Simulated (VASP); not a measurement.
# CuO (P6_3/mmc) in VASP: settings compared, part 2 of 2

VASP 6.6.1. Earlier steps stand in the parts before.

**3. Vibrations by perturbation theory, PBEsol**

The input, INCAR:

```
SYSTEM = CuO
PREC = Accurate
ENCUT = 520
EDIFF = 1E-8
ISMEAR = -1
SIGMA = 0.05
LREAL = .FALSE.
LASPH = .TRUE.
NELM = 80
ALGO = Normal
ISIF = 2
LWAVE = .FALSE.
LCHARG = .FALSE.
GGA = PS
IBRION = 8
NSW = 1
```

The input, KPOINTS:

```
Automatic mesh
0
G
  10 10 6
  0 0 0
```

The input, POSCAR:

```
CuO
1.0
    3.1795331000      0.0000000000      0.0000000000
   -1.5897665500      2.7535564400      0.0000000000
    0.0000000000      0.0000000000      4.4314907300
Cu O
2 2
Direct
    0.0000000000      0.0000000000      0.0000000000
    0.0000000000      0.0000000000      0.5000000000
    0.3333333333      0.6666666667      0.2500000000
    0.6666666667      0.3333333333      0.7500000000
```

Potentials or basis: VASP PAW PBE potentials, release 64 (Cu, O).

On the command line:

```sh
$ cat potpaw_PBE.64/Cu/POTCAR potpaw_PBE.64/O/POTCAR > POTCAR
$ mpirun -np 1 vasp_std > vasp.out
```

OUTCAR:

```text
SYSTEM = CuO
   PREC = Accurate
   ENCUT = 520
   EDIFF = 1E-8
   ISMEAR = -1
   LREAL = .FALSE.
   LASPH = .TRUE.
   NELM = 80
   ISIF = 2
   GGA = PS
   IBRION = 8
   NSW = 1

 ion  position               nearest neighbor table
   1  0.000  0.000  0.000-   3 2.14   4 2.14   4 2.14   3 2.14   4 2.14   3 2.14   2 2.22   2 2.22

   2  0.000  0.000  0.500-   3 2.14   4 2.14   4 2.14   3 2.14   4 2.14   3 2.14   1 2.22   1 2.22

   3  0.333  0.667  0.250-   1 2.14   2 2.14   1 2.14   2 2.14   1 2.14   2 2.14
   4  0.667  0.333  0.750-   1 2.14   2 2.14   1 2.14   2 2.14   1 2.14   2 2.14

  LATTYP: Found a hexagonal cell.
 ALAT       =     3.1795331000
 C/A-ratio  =     1.3937551806

  Lattice vectors:

 A1 = (   3.1795331000,   0.0000000000,   0.0000000000)
 A2 = (  -1.5897665500,   2.7535564400,   0.0000000000)
 A3 = (   0.0000000000,   0.0000000000,   4.4314907300)

Analysis of symmetry for initial positions (statically):
=====================================================================
 Subroutine PRICEL returns:
 Original cell was already a primitive cell.

 Routine SETGRP: Setting up the symmetry group for a
 hexagonal supercell.

 Subroutine GETGRP returns: Found 24 space group operations
 (whereof 12 operations were pure point group operations)
 out of a pool of 24 trial point group operations.

The static configuration has the point symmetry D_3d.
 The point group associated with its full space group is D_6h.

Analysis of symmetry for dynamics (positions and initial velocities):
=====================================================================
 Subroutine PRICEL returns:
 Original cell was already a primitive cell.

 Routine SETGRP: Setting up the symmetry group for a
 hexagonal supercell.

 Subroutine GETGRP returns: Found 24 space group operations
 (whereof 12 operations were pure point group operations)
 out of a pool of 24 trial point group operations.

The dynamic configuration has the point symmetry D_3d.
 The point group associated with its full space group is D_6h.

 Subroutine INISYM returns: Found 24 space group operations
 (whereof 12 operations are pure point group operations),
 and found     1 'primitive' translations

----------------------------------------------------------------------------------------

                                     Primitive cell

[... 737 lines left out ...]
  external PRESSURE =     -23.4951348 kB  Pullay stress =       0.0000000 kB

 VOLUME and BASIS-vectors are now :
 -----------------------------------------------------------------------------
  energy-cutoff  :      520.00
  volume of cell :       38.80
      direct lattice vectors                 reciprocal lattice vectors
     3.179533100  0.000000000  0.000000000     0.314511587  0.181583349  0.000000000
    -1.589766550  2.753556440  0.000000000     0.000000000  0.363166698  0.000000000
     0.000000000  0.000000000  4.431490730     0.000000000  0.000000000  0.225657699

 POSITION                                       TOTAL-FORCE (eV/Angst)
 -----------------------------------------------------------------------------------
      0.00000      0.00000      0.00000        -0.000000      0.000000      0.000000
      0.00000      0.00000      2.21575        -0.000000      0.000000      0.000000
     -0.00000      1.83570      1.10787         0.000000      0.000000      0.000000
      1.58977      0.91785      3.32362        -0.000000     -0.000000     -0.000000
 -----------------------------------------------------------------------------------
    total drift:                               -0.000000      0.000000      0.000000

  FREE ENERGIE OF THE ION-ELECTRON SYSTEM (eV)
  ---------------------------------------------------
  free  energy   TOTEN  =       -19.9855518793 eV

  energy  without entropy=      -19.9580100208  energy(sigma->0) =      -19.97178095

[... ionic steps 2 to 9 ...]

--------------------------------------- Ionic step       10  -------------------------------------------

------------------------ aborting loop because EDIFF is reached ----------------------------------------

[... ionic steps 11 to 11 ...]

--------------------------------------- Ionic step       12  -------------------------------------------

 Free energy of the ion-electron system (eV)
  ---------------------------------------------------
  ---------------------------------------------------
  free energy    TOTEN  =        -0.37285566 eV

  energy without entropy =       -0.37285566

------------------------ aborting loop because EDIFF is reached ----------------------------------------

 INTERNAL STRAIN TENSOR  FOR ION    3  DIRECTION 3   (eV/Angst):
 -----------------------------------------------------------------------------
    -0.01742  0.00000  0.00000
     0.00000 -0.01742  0.00000
     0.00000  0.00000  0.00630

 INTERNAL STRAIN TENSOR FOR ION    4 for displacements in x,y,z  (eV/Angst):
          X           Y           Z          XY          YZ          ZX
  --------------------------------------------------------------------------------
  x     0.00000     0.00000     0.00000     4.42974     0.00000     0.00000
  y     4.42974    -4.42974    -0.00000     0.00000     0.00000     0.00000
  z     0.00000     0.00000     0.00000     0.00000    -0.00000     0.00000

 SECOND DERIVATIVES (NOT SYMMETRIZED)
 ------------------------------------
               1X          1Y          1Z          2X          2Y          2Z          3X          3Y          3Z          4X          4Y          4Z
  1X    -1.350079    0.000000    0.000000   -2.721656    0.000000    0.000000    2.035867    0.000000    0.000000    2.035867    0.000000    0.000000
  1Y     0.000000   -1.350079    0.000000    0.000000   -2.721656    0.000000    0.000000    2.035867    0.000000    0.000000    2.035867    0.000000
  1Z     0.000000    0.000000  -23.773108    0.000000   -0.000000   20.483060    0.000000   -0.000000    1.645024   -0.000000    0.000000    1.645024
  2X    -2.721656    0.000000    0.000000   -1.350079    0.000000    0.000000    2.035867    0.000000    0.000000    2.035867    0.000000    0.000000
  2Y     0.000000   -2.721656    0.000000    0.000000   -1.350079    0.000000    0.000000    2.035867    0.000000    0.000000    2.035867    0.000000
  2Z     0.000000    0.000000   20.483060    0.000000    0.000000  -23.773108    0.000000    0.000000    1.645024    0.000000    0.000000    1.645024
  3X     1.998997    0.000000    0.000000    1.998997    0.000000    0.000000   -2.785889    0.000000    0.000000   -1.212106    0.000000    0.000000
  3Y     0.000000    1.998997    0.000000    0.000000    1.998997   -0.000000    0.000000   -2.785889    0.000000    0.000000   -1.212106    0.000000
  3Z     0.000000   -0.000000    1.614092    0.000000    0.000000    1.614092    0.000000    0.000000   -5.238114    0.000000    0.000000    2.009931
  4X     1.998997    0.000000    0.000000    1.998997    0.000000    0.000000   -1.212106    0.000000    0.000000   -2.785889    0.000000    0.000000
  4Y     0.000000    1.998997    0.000000    0.000000    1.998997   -0.000000    0.000000   -1.212106    0.000000    0.000000   -2.785889    0.000000
  4Z     0.000000   -0.000000    1.614092    0.000000    0.000000    1.614092    0.000000    0.000000    2.009931    0.000000    0.000000   -5.238114

 Eigenvectors and eigenvalues of the dynamical matrix
 ----------------------------------------------------

   1 f  =   13.046485 THz    81.973483 2PiTHz  435.183897 cm-1    53.955902 meV
             X         Y         Z           dx          dy          dz
      0.000000  0.000000  0.000000    -0.000000    0.000000    0.707107
      0.000000  0.000000  2.215745    -0.000000    0.000000   -0.707107
     -0.000000  1.835704  1.107873     0.000000   -0.000000   -0.000000
      1.589767  0.917852  3.323618     0.000000   -0.000000    0.000000
[... 71 lines left out ...]
  12 f/i=    2.296766 THz    14.431008 2PiTHz   76.611874 cm-1     9.498658 meV
             X         Y         Z           dx          dy          dz
      0.000000  0.000000  0.000000    -0.000000   -0.707107   -0.000000
      0.000000  0.000000  2.215745     0.000000    0.707107    0.000000
     -0.000000  1.835704  1.107873    -0.000000   -0.000000    0.000000
      1.589767  0.917852  3.323618    -0.000000    0.000000    0.000000

--------------------------------------------------------------------------------------------------------

 ELASTIC MODULI CONTR FROM IONIC RELAXATION (kBar)
 Direction    XX          YY          ZZ          XY          YZ          ZX
 --------------------------------------------------------------------------------
 XX       -1029.7819   1029.7819      0.0000     -0.0000     -0.0000      0.0000
 YY        1029.7819  -1029.7819     -0.0000      0.0000      0.0000      0.0000
 ZZ           0.0000     -0.0000     -0.0000      0.0000      0.0000      0.0000
 XY          -0.0000      0.0000      0.0000  -1029.7819      0.0000      0.0000
 YZ          -0.0000      0.0000      0.0000      0.0000     -0.0000      0.0000
 ZX           0.0000      0.0000      0.0000      0.0000      0.0000      0.0000
 --------------------------------------------------------------------------------
```

Run time: 6.8 min. Hardware: 1 thread of AMD EPYC 9R45 (Zen 5), shared host; peak memory 0.4 GiB.

Results:

```
Highest phonon frequency at Γ, LO-TO splitting left out : 435 cm⁻¹
Most unstable mode                                      : 77i cm⁻¹
```

Phonon frequencies in cm⁻¹ (negative: imaginary):
```
              q point                                   frequencies
(0.000, 0.000, 0.000)  -77 -77 -1 -1 -1 164 164 263 292 292 351 435
```

Caveat: the cell stands under pressure or tension, which shifts response properties; some modes are imaginary; the PAW data sets were made with another functional, which shifts forces and pressure a little.
